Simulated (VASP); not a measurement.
# PtSe2 (P-3m1) in VASP: a series of runs

The runs below take PtSe2 through single point, with PBE+D4, PBE.

All numbers are computed with VASP 6.6.1; they aren't measurements. Logs are shortened: lines on timing, memory, paths and dates and some standing lists are left out, and cuts for length are marked.

## Step 1: The cell of the first run

Symmetry: P-3m1, No. 164, trigonal system. The conventional cell has a = 3.782 Å, b = 3.782 Å, c = 4.879 Å, α = 90.00°, β = 90.00°, γ = 120.00°. Within 3.3 Å of Pt (site symmetry -3m) lie 6 Se at 2.53 Å. Within 3.4 Å of Se (site symmetry 3m) lie 3 Pt at 2.53 Å and 6 Se at 3.18 to 3.37 Å.

## Step 2: Single point, PBE+D4 (20.14 Å³/atom)

Input file INCAR:

```
SYSTEM = PtSe2
  PREC = Accurate
  ENCUT = 500
  EDIFF = 1E-6
  ISMEAR = 0
  SIGMA = 0.05
  LREAL = .FALSE.
  LASPH = .TRUE.
  NELM = 120
  ALGO = Normal
  ISIF = 2
  LWAVE = .FALSE.
  LCHARG = .FALSE.
  GGA = PE
  IVDW = 13
  NBANDS = 18
  GGA_COMPAT = .FALSE.
```

Input file KPOINTS:

```
regular mesh
0
G
  8 8 6
  0 0 0
```

Input file POSCAR:

```
PtSe2
1.0
    3.7816395942      0.0000000001      0.0000000000
   -1.8908197972      3.2749959565      0.0000000000
    0.0000000000      0.0000000000      4.8789664267
Pt Se
1 2
Direct
    0.0000000000      0.0000000000      0.0000000000
    0.3333333333      0.6666666667      0.2626943447
    0.6666666667      0.3333333333      0.7373056553
```

Potentials or basis: VASP PAW PBE potentials, release 64 (Pt, Se).

On the command line:

```console
cat potpaw_PBE.64/Pt/POTCAR potpaw_PBE.64/Se/POTCAR > POTCAR
mpirun -np 1 vasp_std > vasp.out
```

OUTCAR:

```text
SYSTEM = PtSe2
   PREC = Accurate
   ENCUT = 500
   EDIFF = 1E-6
   ISMEAR = 0
   LREAL = .FALSE.
   LASPH = .TRUE.
   NELM = 120
   ISIF = 2
   GGA = PE
   IVDW = 13

 ion  position               nearest neighbor table
   1  0.000  0.000  0.000-   2 2.53   3 2.53   3 2.53   2 2.53   3 2.53   2 2.53
   2  0.333  0.667  0.263-   1 2.53   1 2.53   1 2.53
   3  0.667  0.333  0.737-   1 2.53   1 2.53   1 2.53

  LATTYP: Found a hexagonal cell.
 ALAT       =     3.7816395942
 C/A-ratio  =     1.2901722402

  Lattice vectors:

 A1 = (   3.7816395942,   0.0000000001,   0.0000000000)
 A2 = (  -1.8908197972,   3.2749959565,   0.0000000000)
 A3 = (   0.0000000000,   0.0000000000,   4.8789664267)

Analysis of symmetry for initial positions (statically):
=====================================================================
 Subroutine PRICEL returns:
 Original cell was already a primitive cell.

 Routine SETGRP: Setting up the symmetry group for a
 hexagonal supercell.

 Subroutine GETGRP returns: Found 12 space group operations
 (whereof 12 operations were pure point group operations)
 out of a pool of 24 trial point group operations.

The static configuration has the point symmetry D_3d.

Analysis of symmetry for dynamics (positions and initial velocities):
=====================================================================
 Subroutine PRICEL returns:
 Original cell was already a primitive cell.

 Routine SETGRP: Setting up the symmetry group for a
 hexagonal supercell.

 Subroutine GETGRP returns: Found 12 space group operations
 (whereof 12 operations were pure point group operations)
 out of a pool of 24 trial point group operations.

The dynamic configuration has the point symmetry D_3d.

 Subroutine INISYM returns: Found 12 space group operations
 (whereof 12 operations are pure point group operations),
 and found     1 'primitive' translations

----------------------------------------------------------------------------------------

                                     Primitive cell

  volume of cell :      60.4253

  direct lattice vectors                    reciprocal lattice vectors
     3.781639594  0.000000000  0.000000000     0.264435564  0.152671944  0.000000000
    -1.890819797  3.274995957  0.000000000    -0.000000000  0.305343888  0.000000000
     0.000000000  0.000000000  4.878966427     0.000000000  0.000000000  0.204961443

  length of vectors
     3.781639594  3.781639594  4.878966427     0.305343888  0.305343888  0.204961443

  position of ions in fractional coordinates (direct lattice)
     0.000000000  0.000000000  0.000000000
     0.333333333  0.666666667  0.262694345
     0.666666667  0.333333333  0.737305655

  ion indices of the primitive-cell ions
   primitive index   ion index
                 1           1
                 2           2
                 3           3

----------------------------------------------------------------------------------------

 KPOINTS: regular mesh

Automatic generation of k-mesh.
 Grid dimensions read from file:
 generate k-points for:    8    8    6

 Generating k-lattice:

  Cartesian coordinates                     Fractional coordinates (reciprocal lattice)
     0.033054446  0.019083993  0.000000000     0.125000000  0.000000000  0.000000000
    -0.000000000  0.038167986  0.000000000     0.000000000  0.125000000  0.000000000
     0.000000000  0.000000000  0.034160241     0.000000000  0.000000000  0.166666667

  Length of vectors
     0.038167986  0.038167986  0.034160241

  Shift w.r.t. Gamma in fractional coordinates (k-lattice)
     0.000000000  0.000000000  0.000000000

 Subroutine IBZKPT returns following result:
 ===========================================

 Found     50 irreducible k-points:

 Following reciprocal coordinates:
            Coordinates               Weight
  0.000000  0.000000  0.000000      1.000000
  0.125000  0.000000  0.000000      6.000000
  0.250000  0.000000  0.000000      6.000000
  0.375000  0.000000  0.000000      6.000000
  0.500000  0.000000  0.000000      3.000000
  0.125000  0.125000  0.000000      6.000000
[... 16 lines left out ...]
 -0.125000  0.500000  0.166667     12.000000
  0.250000  0.250000  0.166667     12.000000
 [... further k-points ...]
   k-points           NKPTS =     50   k-points in BZ     NKDIM =     50   number of bands    NBANDS=     18
   number of dos      NEDOS =    301   number of ions     NIONS =      3
   total plane-waves  NPLWV =  28224
   dimension x,y,z NGX =    28 NGY =   28 NGZ =   36
   dimension x,y,z NGXF=    56 NGYF=   56 NGZF=   72
   ions per type =               1   2
   NGX,Y,Z   is equivalent  to a cutoff of  12.31, 12.31, 12.27 a.u.
   NGXF,Y,Z  is equivalent  to a cutoff of  24.62, 24.62, 24.53 a.u.
 SYSTEM =  PtSe2
   PREC   = accura    normal or accurate (medium, high low for compatibility)
   ISTART =      0    job   : 0-new  1-cont  2-samecut
   ICHARG =      2    charge: 1-file 2-atom 10-const
   ISPIN  =      1    spin polarized calculation?
   LNONCOLLINEAR =      F non collinear calculations
   LSORBIT =      F    spin-orbit coupling
   LASPH  =      T    aspherical Exc in radial PAW
   ENCUT  =  500.0 eV  36.75 Ry    6.06 a.u.   6.89  6.89  8.90*2*pi/ulx,y,z
   NELM   =    120;   NELMIN=  2; NELMDL= -5     # of ELM steps
   EDIFF  = 0.1E-05   stopping-criterion for ELM
   LREAL  =      F    real-space projection
   EDIFFG = 0.1E-04   stopping-criterion for IOM
   NSW    =      0    number of steps for IOM
   IBRION =     -1    ionic relax: 0-MD 1-quasi-New 2-CG
   NFREE  =      0    steps in history (QN), initial steepest desc. (CG)
   ISIF   =      2    stress and relaxation
   ISYM   =      2    0-nonsym 1-usesym 2-fastsym
   POTIM  = 0.5000    time-step for ionic-motion
   TEBEG  =    0.0;   TEEND  =   0.0 temperature during run
   PSTRESS=    0.0 pullay stress
   NELECT =      22.0000    total number of electrons
   NUPDOWN=      -1.0000    fix difference up-down
   EMIN   =  10.00;   EMAX   =-10.00  energy-range for DOS
   EFERMI =   0.00;   METHOD = LEGACY
   ISMEAR =     0;   SIGMA  =   0.05  broadening in eV -4-tet -1-fermi 0-gaus
   EFERMI_NEDOS =   21; number of points for ismear=-14 and -15
   IALGO  =     38    algorithm
   IMIX   =      4    mixing-type and parameters
     AMIX     =   0.40;   BMIX     =  1.00
     AMIX_MAG =   1.60;   BMIX_MAG =  1.00
  volume/ion in A,a.u.               =      20.14       135.92
  Fermi-wavevector in a.u.,A,eV,Ry     =   1.168986  2.209064 18.592760  1.366529
  Thomas-Fermi vector in A             =   2.305466
   LORBIT       =      0    0 simple, 1 ext, 2 COOP (PROOUT), +10 PAW based schemes
   GGA     = PE    functional components
   LHFCALC =     F    Hartree Fock is set to
   AEXX    =    0.0000 exact exchange contribution
   IVDW    =    13    specifies the selected vdW correction
   LEPSILON=     F    determine dielectric tensor
   LRPA    =     F    only Hartree local field effects (RPA)
 non-spin polarized calculation
 Gauss-broadening in eV      SIGMA  =   0.05
  energy-cutoff  :      500.00
  volume of cell :       60.43
 maximum number of plane-waves:      1552
   NGX = 13   NGY = 13   NGZ = 17

 number of electron      21.9999999 magnetization

 Free energy of the ion-electron system (eV)
  ---------------------------------------------------
  ext. energy  EPLUGINS =         0.00000000
  ---------------------------------------------------
  free energy    TOTEN  =       -14.22457749 eV

  energy without entropy =      -14.22369594  energy(sigma->0) =      -14.22413671

 E-fermi :   6.5135     XC(G=0): -10.7283

 val. band max:        6.4885190798   @ k =   0.3750   0.2500   0.0000
 cond. band min:       6.5164800170   @ k =   0.1250   0.1250   0.5000
 fundamental gap:      0.0279609371
 Fermi energy:         6.5134998689

 k-point     1 :       0.0000    0.0000    0.0000
  band No.  band energies     occupation
      1      -9.0522      2.00000
      2      -6.0889      2.00000
      3      -0.5139      2.00000
      4       0.3329      2.00000
      5       0.3329      2.00000
      6       2.7431      2.00000
[... 10 lines left out ...]
     17      13.7742      0.00000
     18      18.2411      0.00000

 k-point     2 :       0.1250    0.0000    0.0000
  band No.  band energies     occupation
      1      -8.8882      2.00000
      2      -6.1786      2.00000
      3      -0.3083      2.00000
      4       0.4396      2.00000
      5       0.4874      2.00000
      6       2.4957      2.00000
[... 10 lines left out ...]
     17      14.2558      0.00000
     18      16.2819      0.00000

 k-point     3 :       0.2500    0.0000    0.0000
  band No.  band energies     occupation
      1      -8.4332      2.00000
      2      -6.4101      2.00000
      3       0.2251      2.00000
      4       0.7073      2.00000
      5       0.8714      2.00000
      6       1.5283      2.00000
[... 10 lines left out ...]
     17      14.7087      0.00000
     18      14.8770      0.00000

 k-point     4 :       0.3750    0.0000    0.0000
  band No.  band energies     occupation
      1      -7.8107      2.00000
      2      -6.7299      2.00000
      3      -0.0402      2.00000
      4       0.9603      2.00000
      5       1.0601      2.00000
      6       1.8455      2.00000
[... 10 lines left out ...]
     17      14.0348      0.00000
     18      15.8121      0.00000

 k-point     5 :       0.5000    0.0000    0.0000
  band No.  band energies     occupation
      1      -7.3148      2.00000
      2      -7.0692      2.00000
      3      -0.5284      2.00000
      4       1.0406      2.00000
      5       1.4278      2.00000
      6       2.6834      2.00000
[... 10 lines left out ...]
     17      13.7311      0.00000
     18      17.6480      0.00000

 k-point     6 :       0.1250    0.1250    0.0000
  band No.  band energies     occupation
      1      -8.5785      2.00000
      2      -6.3359      2.00000
      3       0.0646      2.00000
      4       0.6444      2.00000
      5       0.7521      2.00000
      6       1.9923      2.00000
[... 10 lines left out ...]
     17      14.8422      0.00000
     18      15.1737      0.00000

 k-point     7 :       0.2500    0.1250    0.0000
  band No.  band energies     occupation
      1      -8.0388      2.00000
      2      -6.5905      2.00000
      3       0.4935      2.00000
      4       0.6574      2.00000
      5       1.1168      2.00000
      6       1.2968      2.00000
[... 10 lines left out ...]
     17      14.3673      0.00000
     18      15.4737      0.00000

 k-point     8 :       0.3750    0.1250    0.0000
  band No.  band energies     occupation
      1      -7.4507      2.00000
      2      -6.9113      2.00000
      3      -0.3243      2.00000
      4       0.8371      2.00000
      5       1.4582      2.00000
      6       1.7795      2.00000
[... 10 lines left out ...]
     17      15.2381      0.00000
     18      16.0993      0.00000
[... 229 lines left out ...]
     17      14.2305      0.00000
     18      15.2989      0.00000

 k-point    20 :       0.2500    0.1250    0.1667
  band No.  band energies     occupation
      1      -7.9254      2.00000
      2      -6.7402      2.00000
      3       0.4080      2.00000
      4       0.7111      2.00000
      5       0.9529      2.00000
      6       1.7097      2.00000
[... 10 lines left out ...]
     17      14.7491      0.00000
     18      15.4504      0.00000

 k-point    21 :      -0.1250    0.3750    0.1667
  band No.  band energies     occupation
      1      -7.9740      2.00000
      2      -6.6449      2.00000
      3       0.0134      2.00000
      4       0.5263      2.00000
      5       0.9258      2.00000
      6       1.7395      2.00000
[... 10 lines left out ...]
     17      14.3886      0.00000
     18      16.1486      0.00000

 k-point    22 :       0.3750    0.1250    0.1667
  band No.  band energies     occupation
      1      -7.3445      2.00000
      2      -7.0085      2.00000
      3      -0.3020      2.00000
      4       0.7880      2.00000
      5       1.5452      2.00000
      6       1.5609      2.00000
[... 10 lines left out ...]
     17      15.8351      0.00000
     18      16.1233      0.00000

 k-point    23 :      -0.1250    0.5000    0.1667
  band No.  band energies     occupation
      1      -7.4716      2.00000
      2      -6.8428      2.00000
      3      -0.4939      2.00000
      4       0.5880      2.00000
      5       1.1399      2.00000
      6       2.1746      2.00000
[... 10 lines left out ...]
     17      15.5273      0.00000
     18      16.6419      0.00000

 k-point    24 :       0.2500    0.2500    0.1667
  band No.  band energies     occupation
      1      -7.4782      2.00000
      2      -6.8445      2.00000
      3      -0.0105      2.00000
      4       0.5200      2.00000
      5       0.9028      2.00000
      6       1.7606      2.00000
[... 10 lines left out ...]
     17      14.6791      0.00000
     18      15.6249      0.00000

 [... further k-points ...]

------------------------ aborting loop because EDIFF is reached ----------------------------------------

  DFT-D4 for vdW energy calculation

  Edisp (eV):   -1.51454

  FORCE on cell =-STRESS in cart. coord.  units (eV):
  Direction    XX          YY          ZZ          XY          YZ          ZX
  --------------------------------------------------------------------------------------
  -------------------------------------------------------------------------------------
  Total      -0.42076    -0.42076    -0.38689     0.00000    -0.00000     0.00000
  in kB     -11.15658   -11.15658   -10.25836     0.00000    -0.00000     0.00000
  external pressure =      -10.86 kB  Pullay stress =        0.00 kB

 VOLUME and BASIS-vectors are now :
 -----------------------------------------------------------------------------
  energy-cutoff  :      500.00
  volume of cell :       60.43
      direct lattice vectors                 reciprocal lattice vectors
     3.781639594  0.000000000  0.000000000     0.264435564  0.152671944  0.000000000
    -1.890819797  3.274995957  0.000000000    -0.000000000  0.305343888  0.000000000
     0.000000000  0.000000000  4.878966427     0.000000000  0.000000000  0.204961443

 POSITION                                       TOTAL-FORCE (eV/Angst)
 -----------------------------------------------------------------------------------
      0.00000      0.00000      0.00000         0.000000      0.000000      0.000000
     -0.00000      2.18333      1.28168         0.000000     -0.000000      0.005446
      1.89082      1.09167      3.59729        -0.000000      0.000000     -0.005446
 -----------------------------------------------------------------------------------
    total drift:                               -0.000000      0.000000      0.000000

  FREE ENERGIE OF THE ION-ELECTRON SYSTEM (eV)
  ---------------------------------------------------
  free  energy   TOTEN  =       -15.7391208110 eV

  energy  without entropy=      -15.7382392667  energy(sigma->0) =      -15.73868004
```

Run time: 36 s. Hardware: 1 thread of Intel Xeon 8481C, shared host; peak memory 0.2 GiB.

What came out:

* Free energy: -15.7391 eV
* Pressure: -1.1 GPa
* Largest force: 0.005 eV/Å
* Band gap on the k mesh: zero (bands 11 and 12 overlap by 0.73 eV)
* Dispersion energy per atom: -0.505 eV

Forces in eV/Å, atoms in the order of the input:
```
Pt   0.000  0.000  0.000
Se   0.000  0.000  0.005
Se   0.000  0.000 -0.005
```

Stress tensor (GPa, compression positive):
```
-1.12  0.00  0.00
 0.00 -1.12  0.00
 0.00  0.00 -1.03
```

Levels at points of the mesh, in eV from the Fermi level:
```
           k point  band 8  band 9  band 10  band 11  band 12  band 13  band 14  band 15
(0.00, 0.00, 0.00)   -2.46   -1.02    -1.02     0.71     1.11     1.11     3.41     4.01
(0.50, 0.00, 0.00)   -3.63   -3.31    -3.25    -2.90     0.50     2.41     4.92     6.06
(0.00, 0.00, 0.50)   -2.88   -1.72    -1.66    -1.66     2.26     2.26     4.95     6.37
(0.50, 0.00, 0.50)   -3.33   -3.06    -2.61    -1.13     0.66     1.41     4.79     4.91
```

Caveat: spin-orbit coupling is left out, which moves the levels of the heavy elements.

## Step 3: Single point, PBE

This run uses another cell than the first one, of 20.27 Å³/atom.

Input file INCAR:

```
SYSTEM = PtSe2
PREC = Accurate ; ENCUT = 500
EDIFF = 1E-6 ; ISMEAR = 0
SIGMA = 0.05 ; LREAL = .FALSE.
LASPH = .TRUE. ; NELM = 120
ALGO = Normal ; ISIF = 2
LWAVE = .FALSE. ; LCHARG = .TRUE.
GGA = PE ; LELF = .TRUE.
LVHAR = .TRUE. ; NBANDS = 18
GGA_COMPAT = .FALSE.
```

Input file KPOINTS:

```
Automatic mesh
0
G
  8 8 6
  0 0 0
```

Input file POSCAR:

```
PtSe2
1.0
    3.7782797665      0.0000000001      0.0000000000
   -1.8891398833      3.2720862604      0.0000000000
    0.0000000000      0.0000000000      4.9176010421
Pt Se
1 2
Direct
    0.0000000000      0.0000000000      0.0000000000
    0.3333333333      0.6666666667      0.2607934296
    0.6666666667      0.3333333333      0.7392065704
```

Potentials or basis: VASP PAW PBE potentials, release 64 (Pt, Se).

On the command line:

```console
cat potpaw_PBE.64/Pt/POTCAR potpaw_PBE.64/Se/POTCAR > POTCAR
mpirun -np 1 vasp_std > vasp.out
```

It took 76 s on 1 thread of Intel Xeon 8481C, shared host; peak memory 0.2 GiB.

The run converged. Its results:

```
Free energy            : -14.2313 eV
Pressure               : 2.7 GPa
Largest force          : 0.007 eV/Å
Band gap on the k mesh : zero (bands 11 and 12 overlap by 0.67 eV)
```

Forces on the atoms (eV/Å):
```
Pt   0.000  0.000  0.000
Se   0.000  0.000  0.007
Se   0.000  0.000 -0.007
```

Levels at points of the mesh, in eV from the Fermi level:
| k point | band 9 | band 10 | band 11 | band 12 | band 13 | band 14 |
| --- | --- | --- | --- | --- | --- | --- |
| (0.00, 0.00, 0.00) | -1.04 | -1.04 | 0.65 | 1.14 | 1.14 | 3.44 |
| (0.50, 0.00, 0.00) | -3.33 | -3.27 | -2.91 | 0.51 | 2.36 | 4.87 |
| (0.00, 0.00, 0.50) | -1.73 | -1.64 | -1.64 | 2.23 | 2.23 | 4.91 |
| (0.50, 0.00, 0.50) | -3.09 | -2.64 | -1.18 | 0.69 | 1.40 | 4.72 |

Caveat: spin-orbit coupling is left out, which moves the levels of the heavy elements.

The gap in the log of VASP goes by the Fermi energy; the results here count the filled bands.